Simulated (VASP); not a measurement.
# TeMoS in VASP: settings compared

TeMoS is run at these levels: PBE+D3(BJ)+U, RPBE+D3(BJ); tasks: single point.

All numbers are computed with VASP 6.6.1; they aren't measurements. Logs are shortened: lines on timing, memory, paths and dates and some standing lists are left out, and cuts for length are marked.

## 1. The cell of the first run

The cell holds a slab with vacuum, 3 atoms: a = 3.327 Å, b = 3.327 Å, c = 32.000 Å, α = 90.00°, β = 90.00°, γ = 120.00°.

## 2. Single point, PBE+D3(BJ)+U

Contents of INCAR:

```
SYSTEM = TeMoS
PREC     = Accurate       ! precision mode
ENCUT    = 400            ! plane-wave cutoff, eV
EDIFF    = 1E-6           ! SCF threshold, eV
ISMEAR   = 0              ! smearing method
SIGMA    = 0.02           ! smearing width, eV
LREAL    = .False.        ! projectors in reciprocal space
LASPH    = .True.         ! aspherical terms in the spheres
NELM     = 200            ! most SCF steps
ALGO     = Normal         ! electronic algorithm
ISIF     = 2              ! what is computed and relaxed
LWAVE    = .False.        ! write WAVECAR
LCHARG   = .False.        ! write CHGCAR
LMAXMIX  = 4              ! l up to which the mixer works
LDAU     = .True.         ! DFT+U
LDAUTYPE = 2            
LDAUL    = 2 -1 -1        ! shell
LDAUU    = 2 0 0          ! U, eV
LDAUJ    = 0 0 0        
LDAUPRINT= 1            
LDIPOL   = .True.       
IDIPOL   = 3            
DIPOL    = 0.5 0.5 0.500
GGA      = PE             ! functional
IVDW     = 12             ! dispersion correction
NBANDS   = 20             ! bands
GGA_COMPAT= .False.      
NELMDL   = -8
```

Contents of KPOINTS:

```
Automatic mesh
0
Gamma
  9 9 1
  0 0 0
```

Contents of POSCAR:

```
TeMoS
1.0
    3.3271966198      0.0000000000      0.0000000000
   -1.6635983099      2.8814367961      0.0000000000
    0.0000000000      0.0000000000     32.0000000000
Mo S Te
1 1 1
Direct
    0.0000000000      0.0000000000      0.5044990062
    0.3333333333      0.6666666667      0.5507131722
    0.3333333333      0.6666666667      0.4447878217
```

Potentials or basis: VASP PAW PBE potentials, release 64 (Mo_sv, S, Te).

Command:

```
$ cat potpaw_PBE.64/Mo_sv/POTCAR potpaw_PBE.64/S/POTCAR potpaw_PBE.64/Te/POTCAR > POTCAR
$ mpirun -np 1 vasp_std > vasp.out
```

OUTCAR:

```text
SYSTEM = TeMoS
   PREC = Accurate
   ENCUT = 400
   EDIFF = 1E-6
   ISMEAR = 0
   LREAL = .False.
   LASPH = .True.
   NELM = 200
   ISIF = 2
   GGA = PE
   IVDW = 12
   NELMDL = -8
 IVDW          = 12

 ion  position               nearest neighbor table
   1  0.000  0.000  0.504-   2 2.42   2 2.42   2 2.42   3 2.71   3 2.71   3 2.71
   2  0.333  0.667  0.551-   1 2.42   1 2.42   1 2.42
   3  0.333  0.667  0.445-   1 2.71   1 2.71   1 2.71

  LATTYP: Found a hexagonal cell.
 ALAT       =     3.3271966198
 C/A-ratio  =     9.6177063326

  Lattice vectors:

 A1 = (   3.3271966198,   0.0000000000,   0.0000000000)
 A2 = (  -1.6635983099,   2.8814367961,   0.0000000000)
 A3 = (   0.0000000000,   0.0000000000,  32.0000000000)

Analysis of symmetry for initial positions (statically):
=====================================================================
 Subroutine PRICEL returns:
 Original cell was already a primitive cell.

 Routine SETGRP: Setting up the symmetry group for a
 hexagonal supercell.

 Subroutine GETGRP returns: Found  6 space group operations
 (whereof  6 operations were pure point group operations)
 out of a pool of 24 trial point group operations.

The static configuration has the point symmetry C_3v.

Analysis of symmetry for dynamics (positions and initial velocities):
=====================================================================
 Subroutine PRICEL returns:
 Original cell was already a primitive cell.

 Routine SETGRP: Setting up the symmetry group for a
 hexagonal supercell.

 Subroutine GETGRP returns: Found  6 space group operations
 (whereof  6 operations were pure point group operations)
 out of a pool of 24 trial point group operations.

The dynamic configuration has the point symmetry C_3v.

 Subroutine INISYM returns: Found  6 space group operations
 (whereof  6 operations are pure point group operations),
 and found     1 'primitive' translations

----------------------------------------------------------------------------------------

                                     Primitive cell

  volume of cell :     306.7874

  direct lattice vectors                    reciprocal lattice vectors
     3.327196620  0.000000000  0.000000000     0.300553323  0.173524542  0.000000000
    -1.663598310  2.881436796  0.000000000     0.000000000  0.347049084  0.000000000
     0.000000000  0.000000000 32.000000000     0.000000000  0.000000000  0.031250000

  length of vectors
     3.327196620  3.327196620 32.000000000     0.347049084  0.347049084  0.031250000

  position of ions in fractional coordinates (direct lattice)
     0.000000000  0.000000000  0.504499006
     0.333333333  0.666666667  0.550713172
     0.333333333  0.666666667  0.444787822

  ion indices of the primitive-cell ions
   primitive index   ion index
                 1           1
                 2           2
                 3           3

----------------------------------------------------------------------------------------

 KPOINTS: Automatic mesh

Automatic generation of k-mesh.
 Grid dimensions read from file:
 generate k-points for:    9    9    1

 Generating k-lattice:

  Cartesian coordinates                     Fractional coordinates (reciprocal lattice)
     0.033394814  0.019280505  0.000000000     0.111111111  0.000000000  0.000000000
     0.000000000  0.038561009  0.000000000     0.000000000  0.111111111  0.000000000
     0.000000000  0.000000000  0.031250000     0.000000000  0.000000000  1.000000000

  Length of vectors
     0.038561009  0.038561009  0.031250000

  Shift w.r.t. Gamma in fractional coordinates (k-lattice)
     0.000000000  0.000000000  0.000000000

 Subroutine IBZKPT returns following result:
 ===========================================

[... 29 lines left out ...]
   LNONCOLLINEAR =      F non collinear calculations
   LSORBIT =      F    spin-orbit coupling
   LASPH  =      T    aspherical Exc in radial PAW
   ENCUT  =  400.0 eV  29.40 Ry    5.42 a.u.   5.43  5.43 52.18*2*pi/ulx,y,z
   NELM   =    200;   NELMIN=  2; NELMDL= -8     # of ELM steps
   EDIFF  = 0.1E-05   stopping-criterion for ELM
   LREAL  =      F    real-space projection
   EDIFFG = 0.1E-04   stopping-criterion for IOM
   NSW    =      0    number of steps for IOM
   IBRION =     -1    ionic relax: 0-MD 1-quasi-New 2-CG
   NFREE  =      0    steps in history (QN), initial steepest desc. (CG)
   ISIF   =      2    stress and relaxation
   ISYM   =      2    0-nonsym 1-usesym 2-fastsym
   POTIM  = 0.5000    time-step for ionic-motion
   TEBEG  =    0.0;   TEEND  =   0.0 temperature during run
   PSTRESS=    0.0 pullay stress
   NELECT =      26.0000    total number of electrons
   NUPDOWN=      -1.0000    fix difference up-down
   EMIN   =  10.00;   EMAX   =-10.00  energy-range for DOS
   EFERMI =   0.00;   METHOD = LEGACY
   ISMEAR =     0;   SIGMA  =   0.02  broadening in eV -4-tet -1-fermi 0-gaus
   EFERMI_NEDOS =   21; number of points for ismear=-14 and -15
   IALGO  =     38    algorithm
   IMIX   =      4    mixing-type and parameters
     AMIX     =   0.40;   BMIX     =  1.00
     AMIX_MAG =   1.60;   BMIX_MAG =  1.00
  volume/ion in A,a.u.               =     102.26       690.10
  Fermi-wavevector in a.u.,A,eV,Ry     =   0.719096  1.358894  7.035556  0.517099
  Thomas-Fermi vector in A             =   1.808203
   LORBIT       =      0    0 simple, 1 ext, 2 COOP (PROOUT), +10 PAW based schemes
 LDA+U is selected, type is set to LDAUTYPE =  2
   angular momentum for each species LDAUL =     2   -1   -1
   U (eV)           for each species LDAUU =   2.0  0.0  0.0
   J (eV)           for each species LDAUJ =   0.0  0.0  0.0
   GGA     = PE    functional components
   LHFCALC =     F    Hartree Fock is set to
   AEXX    =    0.0000 exact exchange contribution
   IVDW    =    12    specifies the selected vdW correction
   LEPSILON=     F    determine dielectric tensor
   LRPA    =     F    only Hartree local field effects (RPA)
 non-spin polarized calculation
 Gauss-broadening in eV      SIGMA  =   0.02
  energy-cutoff  :      400.00
  volume of cell :      306.79
 maximum number of plane-waves:      5697
 NGX is ok and might be reduce to    24
   NGX = 11   NGY = 11   NGZ =105

atom =   1  type =  1  l = 2

 onsite density matrix

spin component  1

  0.3974 -0.0000  0.0000  0.0084  0.0000
 -0.0000  0.3933 -0.0000  0.0000  0.0084
  0.0000 -0.0000  0.3991  0.0000 -0.0000
  0.0084  0.0000  0.0000  0.3933  0.0000
  0.0000  0.0084 -0.0000  0.0000  0.3974

spin component  2

  0.3974 -0.0000  0.0000  0.0084  0.0000
 -0.0000  0.3933 -0.0000  0.0000  0.0084
  0.0000 -0.0000  0.3991  0.0000 -0.0000
  0.0084  0.0000  0.0000  0.3933  0.0000
  0.0000  0.0084 -0.0000  0.0000  0.3974

 occupancies and eigenvectors

  o =  0.3868  v = -0.0000  0.7871 -0.0000  0.0000 -0.6169  0.0000  0.0000  0.0000  0.0000  0.0000      0.0000  0.0000  0.0000  0.0000  0.0000  0.0000  0.0000  0.0000  0.0000  0.0000
  o =  0.3868  v =  0.0000  0.0000  0.0000  0.0000  0.0000 -0.0000  0.7871 -0.0000  0.0000 -0.6169      0.0000  0.0000  0.0000  0.0000  0.0000  0.0000  0.0000  0.0000  0.0000  0.0000
  o =  0.3868  v =  0.0000  0.0000  0.0000  0.0000  0.0000 -0.6169 -0.0000  0.0000  0.7871  0.0000      0.0000  0.0000  0.0000  0.0000  0.0000  0.0000  0.0000  0.0000  0.0000  0.0000
  o =  0.3868  v = -0.6169 -0.0000  0.0000  0.7871  0.0000  0.0000  0.0000  0.0000  0.0000  0.0000      0.0000  0.0000  0.0000  0.0000  0.0000  0.0000  0.0000  0.0000  0.0000  0.0000
  o =  0.3991  v = -0.0000  0.0000  1.0000 -0.0000  0.0000  0.0000  0.0000  0.0000  0.0000  0.0000      0.0000  0.0000  0.0000  0.0000  0.0000  0.0000  0.0000  0.0000  0.0000  0.0000
  o =  0.3991  v =  0.0000  0.0000  0.0000  0.0000  0.0000 -0.0000  0.0000  1.0000 -0.0000  0.0000      0.0000  0.0000  0.0000  0.0000  0.0000  0.0000  0.0000  0.0000  0.0000  0.0000
  o =  0.4040  v =  0.0000  0.6169 -0.0000  0.0000  0.7871  0.0000  0.0000  0.0000  0.0000  0.0000      0.0000  0.0000  0.0000  0.0000  0.0000  0.0000  0.0000  0.0000  0.0000  0.0000
  o =  0.4040  v =  0.0000  0.0000  0.0000  0.0000  0.0000  0.0000  0.6169 -0.0000  0.0000  0.7871      0.0000  0.0000  0.0000  0.0000  0.0000  0.0000  0.0000  0.0000  0.0000  0.0000
  o =  0.4040  v =  0.7871 -0.0000  0.0000  0.6169 -0.0000  0.0000  0.0000  0.0000  0.0000  0.0000      0.0000  0.0000  0.0000  0.0000  0.0000  0.0000  0.0000  0.0000  0.0000  0.0000
  o =  0.4040  v =  0.0000  0.0000  0.0000  0.0000  0.0000  0.7871 -0.0000  0.0000  0.6169 -0.0000      0.0000  0.0000  0.0000  0.0000  0.0000  0.0000  0.0000  0.0000  0.0000  0.0000

 number of electron      26.0000002 magnetization

 dipolmoment           0.000000      0.000000      0.077641 electrons x Angstroem

 Free energy of the ion-electron system (eV)
  ---------------------------------------------------
  ext. energy  EPLUGINS =         0.00000000
  ---------------------------------------------------
  free energy    TOTEN  =       -17.32470442 eV

  energy without entropy =      -17.32470442  energy(sigma->0) =      -17.32470442

 E-fermi :  -2.3459     XC(G=0):  -2.5637

 val. band max:       -2.4621221988   @ k =   0.0000   0.0000   0.0000
 cond. band min:      -1.2599574110   @ k =   0.3333   0.3333   0.0000
 fundamental gap:      1.2021647878
 Fermi energy:        -2.3459154411

 k-point     1 :       0.0000    0.0000    0.0000
  band No.  band energies     occupation
      1     -63.5680      2.00000
      2     -37.7361      2.00000
      3     -37.5488      2.00000
      4     -37.5488      2.00000
      5     -16.1878      2.00000
      6     -15.1293      2.00000
[... 265 lines left out ...]
     19       3.5722      0.00000
     20       6.3335      0.00000

------------------------ aborting loop because EDIFF is reached ----------------------------------------

 vacuum level on the upper side and lower side of the slab       (xc-potential included)         0.711        -0.727

 Edisp (eV)   -1.08277

 E8    (eV) :    -0.5013

  FORCE on cell =-STRESS in cart. coord.  units (eV):
  Direction    XX          YY          ZZ          XY          YZ          ZX
  --------------------------------------------------------------------------------------
  -------------------------------------------------------------------------------------
  Total       0.21134     0.21134     0.28284     0.00000     0.00000     0.00000
  in kB       1.10372     1.10372     1.47714     0.00000     0.00000     0.00000
  external pressure =        1.23 kB  Pullay stress =        0.00 kB

 VOLUME and BASIS-vectors are now :
 -----------------------------------------------------------------------------
  energy-cutoff  :      400.00
  volume of cell :      306.79
      direct lattice vectors                 reciprocal lattice vectors
     3.327196620  0.000000000  0.000000000     0.300553323  0.173524542  0.000000000
    -1.663598310  2.881436796  0.000000000     0.000000000  0.347049084  0.000000000
     0.000000000  0.000000000 32.000000000     0.000000000  0.000000000  0.031250000

 POSITION                                       TOTAL-FORCE (eV/Angst)
 -----------------------------------------------------------------------------------
      0.00000      0.00000     16.14397         0.000000     -0.000000     -0.003188
     -0.00000      1.92096     17.62282        -0.000000      0.000000      0.118915
     -0.00000      1.92096     14.23321         0.000000      0.000000     -0.115727
 -----------------------------------------------------------------------------------
    total drift:                                0.000000     -0.000000     -0.000427

  FREE ENERGIE OF THE ION-ELECTRON SYSTEM (eV)
  ---------------------------------------------------
  free  energy   TOTEN  =       -18.4074737886 eV

  energy  without entropy=      -18.4074737886  energy(sigma->0) =      -18.40747379

 vacuum level on the upper side and lower side of the slab         3.415         1.950
```

It took 2.5 min on 1 thread of Intel Xeon (Emerald Rapids), shared host; peak memory 0.36 GiB.

Results:

| Item | Value |
| --- | --- |
| Free energy | -18.4075 eV |
| Largest force | 0.119 eV/Å |
| Band gap on the k mesh | 1.20 eV (least direct gap 1.51 eV) |
| Dispersion energy per atom | -0.361 eV |

Forces on the atoms (eV/Å):
```
Mo   0.000  0.000 -0.003
S    0.000  0.000  0.119
Te   0.000  0.000 -0.116
```

Eigenvalues of the final occupation matrices:
| site | spin | trace | eigenvalues |
| --- | --- | --- | --- |
| site 1 d | 1 | 1.98 | 0.39 0.39 0.40 0.40 0.40 |
| site 1 d | 2 | 1.98 | 0.39 0.39 0.40 0.40 0.40 |

Caveat: spin-orbit coupling is left out, which moves the levels of the heavy elements.

## 3. Single point, RPBE+D3(BJ)

Contents of INCAR:

```
SYSTEM = TeMoS
PREC     = Accurate       ! precision mode
ENCUT    = 400            ! plane-wave cutoff, eV
EDIFF    = 1E-6           ! SCF threshold, eV
ISMEAR   = 0              ! smearing method
SIGMA    = 0.02           ! smearing width, eV
LREAL    = .False.        ! projectors in reciprocal space
LASPH    = .True.         ! aspherical terms in the spheres
NELM     = 120            ! most SCF steps
ALGO     = Normal         ! electronic algorithm
ISIF     = 2              ! what is computed and relaxed
LWAVE    = .False.        ! write WAVECAR
LCHARG   = .False.        ! write CHGCAR
LDIPOL   = .True.       
IDIPOL   = 3            
DIPOL    = 0.5 0.5 0.500
GGA      = RP             ! functional
IVDW     = 12             ! dispersion correction
NBANDS   = 20             ! bands
GGA_COMPAT= .False.      
NELMDL   = -8
```

KPOINTS is that of step 2.

Contents of POSCAR:

```
TeMoS
1.0
    3.3271966838      0.0000000000      0.0000000000
   -1.6635983419      2.8814368515      0.0000000000
    0.0000000000      0.0000000000     32.0000000000
Mo S Te
1 1 1
Direct
    0.0000000000      0.0000000000      0.5044990062
    0.3333333333      0.6666666667      0.5507131721
    0.3333333333      0.6666666667      0.4447878217
```

Potentials or basis: VASP PAW PBE potentials, release 64 (Mo_sv, S, Te).

Command:

```
$ cat potpaw_PBE.64/Mo_sv/POTCAR potpaw_PBE.64/S/POTCAR potpaw_PBE.64/Te/POTCAR > POTCAR
$ mpirun -np 1 vasp_std > vasp.out
```

OUTCAR:

```text
SYSTEM = TeMoS
   PREC = Accurate
   ENCUT = 400
   EDIFF = 1E-6
   ISMEAR = 0
   LREAL = .False.
   LASPH = .True.
   NELM = 120
   ISIF = 2
   GGA = RP
   IVDW = 12
   NELMDL = -8
 IVDW          = 12

 ion  position               nearest neighbor table
   1  0.000  0.000  0.504-   2 2.42   2 2.42   2 2.42   3 2.71   3 2.71   3 2.71
   2  0.333  0.667  0.551-   1 2.42   1 2.42   1 2.42
   3  0.333  0.667  0.445-   1 2.71   1 2.71   1 2.71

  LATTYP: Found a hexagonal cell.
 ALAT       =     3.3271966838
 C/A-ratio  =     9.6177061476

[... 463 lines left out ...]
  FORCE on cell =-STRESS in cart. coord.  units (eV):
  Direction    XX          YY          ZZ          XY          YZ          ZX
  --------------------------------------------------------------------------------------
  -------------------------------------------------------------------------------------
  Total      -7.15593    -7.15593    -3.46772     0.00000     0.00000     0.00000
  in kB     -37.37138   -37.37138   -18.10994     0.00000     0.00000     0.00000
  external pressure =      -30.95 kB  Pullay stress =        0.00 kB

 VOLUME and BASIS-vectors are now :
 -----------------------------------------------------------------------------
  energy-cutoff  :      400.00
  volume of cell :      306.79
      direct lattice vectors                 reciprocal lattice vectors
     3.327196684  0.000000000  0.000000000     0.300553317  0.173524539  0.000000000
    -1.663598342  2.881436852  0.000000000     0.000000000  0.347049077  0.000000000
     0.000000000  0.000000000 32.000000000     0.000000000  0.000000000  0.031250000

 POSITION                                       TOTAL-FORCE (eV/Angst)
 -----------------------------------------------------------------------------------
      0.00000      0.00000     16.14397        -0.000000      0.000000     -0.568726
     -0.00000      1.92096     17.62282        -0.000000      0.000000     -0.666435
     -0.00000      1.92096     14.23321         0.000000     -0.000000      1.235161
 -----------------------------------------------------------------------------------
    total drift:                                0.000000     -0.000000     -0.000299

  FREE ENERGIE OF THE ION-ELECTRON SYSTEM (eV)
  ---------------------------------------------------
  free  energy   TOTEN  =       -25.0065617544 eV

  energy  without entropy=      -25.0065617544  energy(sigma->0) =      -25.00656175

 vacuum level on the upper side and lower side of the slab         3.410         1.932
```

OSZICAR:

```text
N       E                     dE             d eps       ncg     rms          rms(c)
DAV:   1     0.126317162263E+03    0.12632E+03   -0.11342E+04   672   0.783E+02
DAV:   2    -0.789516690690E+01   -0.13421E+03   -0.13060E+03   676   0.178E+02
DAV:   3    -0.194218169009E+02   -0.11527E+02   -0.11454E+02   668   0.476E+01
[... 18 lines left out ...]
DAV:  22    -0.184952713374E+02   -0.35914E-04   -0.15441E-06   468   0.600E-03    0.538E-03
DAV:  23    -0.184952994823E+02   -0.28145E-04   -0.94112E-07   472   0.376E-03    0.708E-03
DAV:  24    -0.184953058161E+02   -0.63339E-05   -0.77168E-08   440   0.131E-03    0.457E-03
DAV:  25    -0.184953152127E+02   -0.93965E-05   -0.40252E-07   428   0.252E-03    0.112E-03
DAV:  26    -0.184953160878E+02   -0.87512E-06   -0.34797E-08   432   0.942E-04
   1 F= -.25006562E+02 E0= -.25006562E+02  d E =-.264224E-12
```

Run time: 93 s. Hardware: 1 thread of Intel Xeon 8481C, shared host; peak memory 0.36 GiB.

Results:

```
Free energy                : -25.0066 eV
Largest force              : 1.235 eV/Å
Band gap on the k mesh     : 1.21 eV (least direct gap 1.51 eV)
Dispersion energy per atom : -2.170 eV
```

Forces on the atoms (eV/Å):
```
Mo   0.000  0.000 -0.569
S    0.000  0.000 -0.666
Te   0.000  0.000  1.235
```

Caveat: the dispersion term is far too large for a dense solid, which distorts pressure and volume; the PAW data sets were made with another functional, which shifts forces and pressure a little; spin-orbit coupling is left out, which moves the levels of the heavy elements.
